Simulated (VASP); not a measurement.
# NiO: relaxation of cell and atoms with PBE

Crystal: NiO.

```
Ni O
1.0
     4.23255    2.11627    2.11627
     2.11627    4.23255    2.11627
     2.11627    2.11627    4.23255
Ni O
2 2
Direct
  0.00000 0.00000 0.00000
  0.50000 0.50000 0.50000
  0.25000 0.25000 0.25000
  0.75000 0.75000 0.75000
```

```
Program                : VASP 6.6.1
Task                   : relaxation of cell and atoms
Functional             : PBE
Potentials or basis    : VASP PAW PBE potentials, release 64 (Ni, O)
Cutoff                 : 600 eV
k mesh                 : 2 × 2 × 2
Occupations            : fermi-dirac, width 0.05 eV
Spin                   : collinear spin, antiferromagnetic start
Starting moments       : [2.0, -2.0, 0.0, 0.0] μB
Dipole correction      : no
Further INCAR settings : ALGO = Normal; EDIFF = 1e-07; IBRION = 2; EDIFFG = -0.01; NSW = 50; ISIF = 3
```

```
Relaxed volume                                        : 9.06 Å³/atom
Relaxed cell                                          : a = 4.829 Å, b = 4.829 Å, c = 4.829 Å, α = 36.82°, β = 36.82°, γ = 36.82°
Space group after relaxing (to 0.1 Å)                 : R-3m (No. 166)
Energy gained by relaxing                             : 38.0 meV/atom
Ionic steps                                           : 7
Pressure after relaxing                               : 0.1 GPa
Band gap on the k mesh                                : 1.42 eV
Net moment                                            : 0.00 μB per cell
Site moments                                          : Ni +1.28, -1.28; O +0.00 μB
Valence electrons inside the program's atomic spheres : Ni 9.02; O 4.97
```

The path:
| step | energy change (eV) | largest force (eV/Å) | pressure (GPa) | volume (Å³) |
| --- | --- | --- | --- | --- |
| 1 | 0.0000 | 0.0000 | -6.24 | 37.91 |
| 2 | -0.1043 | 0.0000 | 3.28 | 35.90 |
| 3 | -0.1062 | 0.0000 | 4.74 | 35.64 |
| 4 | -0.1507 | 0.0000 | 0.47 | 36.22 |
| 5 | -0.1519 | 0.0000 | -0.38 | 36.33 |
| 6 | -0.1519 | 0.0000 | -0.30 | 36.32 |
| 7 | -0.1520 | 0.0000 | 0.13 | 36.24 |

Final structure:
```
Ni O
1.0
     4.03413    1.87708    1.87708
     1.87708    4.03413    1.87708
     1.87708    1.87708    4.03413
Ni O
2 2
Direct
  0.00000 0.00000 0.00000
  0.50000 0.50000 0.50000
  0.25000 0.25000 0.25000
  0.75000 0.75000 0.75000
```

Levels at points of the mesh, in eV from the valence-band top:
Spin up:
```
           k point  band 14  band 15  band 16  band 17  band 18  band 19
(0.00, 0.00, 0.00)    -0.50    -0.50    -0.08     2.14     2.14     2.19
(0.50, 0.00, 0.00)    -0.38    -0.27    -0.26     1.42     1.47     7.86
(0.50, 0.50, 0.00)    -0.33    -0.29    -0.14     1.99     2.12     6.33
(0.50, 0.50, 0.50)    -0.63     0.00     0.00     1.56     1.56     4.88
```
Spin down:
```tsv
k point	band 14	band 15	band 16	band 17	band 18	band 19
(0.00, 0.00, 0.00)	-0.50	-0.50	-0.08	2.14	2.14	2.19
(0.50, 0.00, 0.00)	-0.38	-0.27	-0.26	1.42	1.47	7.86
(0.50, 0.50, 0.00)	-0.33	-0.29	-0.14	1.99	2.12	6.33
(0.50, 0.50, 0.50)	-0.63	0.00	0.00	1.56	1.56	4.88
```

Wall time 3.2 min on 1 thread of Intel(R) Xeon(R) Processor (Emerald Rapids), with other jobs on the host, peak memory 0.32 GiB.

Caveat: the k points lie up to 1.21 Å⁻¹ apart in the final cell, too coarse for converged energies, forces and pressures. A k mesh can miss the band edges.
